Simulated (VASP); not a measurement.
# Ni (Fm-3m) in VASP: notebook, part 2 of 2

VASP 6.6.1. Earlier steps stand in the parts before.

**4. Single point, r2SCAN**

Contents of POSCAR:

```
Ni
1.0
    0.0000000000      1.7330608651      1.7330608651
    1.7330608651      0.0000000000      1.7330608651
    1.7330608651      1.7330608651      0.0000000000
Ni
1
Direct
    0.0000000000      0.0000000000      0.0000000000
```

Contents of INCAR.step1:

```
SYSTEM = Ni
PREC = Accurate
ENCUT = 520
ISMEAR = -1
SIGMA = 0.3
LREAL = .False.
LASPH = .True.
NELM = 60
NBANDS = 11
GGA = PE
ALGO = Normal
EDIFF = 1E-4
LWAVE = .True.
LCHARG = .False.
```

Contents of INCAR.step2:

```
SYSTEM = Ni
PREC = Accurate
ENCUT = 520
EDIFF = 1E-6
ISMEAR = -1
SIGMA = 0.3
LREAL = .False.
LASPH = .True.
NELM = 60
ALGO = Normal
ISIF = 2
LWAVE = .False.
LCHARG = .False.
METAGGA = R2SCAN
LMIXTAU = .True.
NBANDS = 11
ISTART = 1
```

Contents of KPOINTS:

```
Automatic mesh
0
Gamma
  15 15 15
  0 0 0
```

Potentials or basis: VASP PAW PBE potentials, release 64 (Ni).

Command:

```console
> cat potpaw_PBE.64/Ni/POTCAR > POTCAR
> cp INCAR.step1 INCAR
> mpirun -np 1 vasp_std > vasp.out
> cp INCAR.step2 INCAR
> mpirun -np 1 vasp_std > vasp.out
```

OUTCAR:

```text
SYSTEM = Ni
   PREC = Accurate
   ENCUT = 520
   EDIFF = 1E-6
   ISMEAR = -1
   LREAL = .False.
   LASPH = .True.
   NELM = 60
   ISIF = 2
   METAGGA = R2SCAN
   ISTART = 1

 ion  position               nearest neighbor table
   1  0.000  0.000  0.000-

  LATTYP: Found a face centered cubic cell.
 ALAT       =     3.4661217302

  Lattice vectors:

 A1 = (   0.0000000000,   1.7330608651,   1.7330608651)
 A2 = (   1.7330608651,   0.0000000000,   1.7330608651)
 A3 = (   1.7330608651,   1.7330608651,   0.0000000000)
[... 504 lines left out ...]
      2       7.0480      1.99978
      3       7.9602      1.99534
      4       8.0094      1.99451
      5       8.3627      1.98227
      6       8.9262      1.88946
      7      30.8653      0.00000
      8      33.7948      0.00000
      9      33.8968      0.00000
     10      36.4318      0.00000
     11      41.8553      0.00000

 [... further k-points ...]
[... 5 lines left out ...]
  --------------------------------------------------------------------------------------
  -------------------------------------------------------------------------------------
  Total        0.2239375      0.2239375      0.2239375     -0.0000000     -0.0000000      0.0000000
  in kB       34.4640210     34.4640210     34.4640210     -0.0000000     -0.0000000      0.0000000
  external PRESSURE =      34.4640210 kB  Pullay stress =       0.0000000 kB

 VOLUME and BASIS-vectors are now :
 -----------------------------------------------------------------------------
  energy-cutoff  :      520.00
  volume of cell :       10.41
      direct lattice vectors                 reciprocal lattice vectors
     0.000000000  1.733060865  1.733060865    -0.288506890  0.288506890  0.288506890
     1.733060865  0.000000000  1.733060865     0.288506890 -0.288506890  0.288506890
     1.733060865  1.733060865  0.000000000     0.288506890  0.288506890 -0.288506890

 POSITION                                       TOTAL-FORCE (eV/Angst)
 -----------------------------------------------------------------------------------
      0.00000      0.00000      0.00000         0.000000      0.000000      0.000000
 -----------------------------------------------------------------------------------
    total drift:                                0.000000      0.000000      0.000000

  FREE ENERGIE OF THE ION-ELECTRON SYSTEM (eV)
  ---------------------------------------------------
  free  energy   TOTEN  =       -12.1098622045 eV

  energy  without entropy=      -11.6612222663  energy(sigma->0) =      -11.88554224
```

OUTCAR.step1:

```text
SYSTEM = Ni
   PREC = Accurate
   ENCUT = 520
   ISMEAR = -1
   LREAL = .False.
   LASPH = .True.
[... 554 lines left out ...]
 -----------------------------------------------------------------------------------
      0.00000      0.00000      0.00000        -0.000000      0.000000     -0.000000
 -----------------------------------------------------------------------------------
    total drift:                                0.000000      0.000000      0.000000

  FREE ENERGIE OF THE ION-ELECTRON SYSTEM (eV)
  ---------------------------------------------------
  free  energy   TOTEN  =        -5.6958407191 eV

  energy  without entropy=       -5.2370381257  energy(sigma->0) =       -5.46643942
```

OSZICAR.step1:

```text
N       E                     dE             d eps       ncg     rms          rms(c)
DAV:   1     0.279088431602E+02    0.27909E+02   -0.50116E+03  2736   0.126E+03
DAV:   2    -0.583645171557E+01   -0.33745E+02   -0.31857E+02  2724   0.171E+02
DAV:   3    -0.673909589819E+01   -0.90264E+00   -0.89523E+00  2897   0.323E+01
DAV:   4    -0.674616841031E+01   -0.70725E-02   -0.70707E-02  2992   0.259E+00
DAV:   5    -0.674631114792E+01   -0.14274E-03   -0.14274E-03  2943   0.352E-01    0.103E+01
DAV:   6    -0.600345938741E+01    0.74285E+00   -0.13846E+01  3215   0.534E+01    0.560E+00
DAV:   7    -0.571660233876E+01    0.28686E+00   -0.22720E+00  3165   0.202E+01    0.198E+00
DAV:   8    -0.569755632045E+01    0.19046E-01   -0.26828E-02  3802   0.166E+00    0.512E-01
DAV:   9    -0.569582471406E+01    0.17316E-02   -0.17944E-03  3843   0.299E-01    0.763E-02
DAV:  10    -0.569584071912E+01   -0.16005E-04   -0.15838E-05  1557   0.447E-02
   1 F= -.56958407E+01 E0= -.54664394E+01  d E =-.458803E+00
```

It took 22 s on 1 thread of Intel Xeon 6975P-C (Granite Rapids), shared host; peak memory 0.12 GiB.

What came out:

```
Free energy            : -12.1099 eV
Pressure               : 3.4 GPa
Band gap on the k mesh : zero (band 5 reaches 9.77 eV, above the bottom of band 6 at 8.68 eV)
```

Caveat: the PAW data sets were made with another functional, which shifts forces and pressure a little; the run has no spin polarisation. Spin polarisation is off, so any magnetic state and its effect on volume and gap are missing.

**5. Summary**

| smearing | gap on the mesh (eV) | pressure (GPa) |
| --- | --- | --- |
| fermi-dirac 0.03 eV | none | 0.0 |
| fermi-dirac 0.2 eV | none | 1.9 |
| fermi-dirac 0.3 eV | none | 3.4 |

Alike in all rows: task single point; level r2SCAN; potentials or basis VASP PAW PBE potentials, release 64 (Ni); no spin polarisation; cell as given; k mesh 15 × 15 × 15; cutoff (eV) 520.

Every run on the cell as given and a fine mesh finds a metal.

Caveats: the PAW data sets were made with another functional, which shifts forces and pressure a little; the run has no spin polarisation.

Total energies depend on the potentials used, so only differences within one code and one set of settings carry meaning.
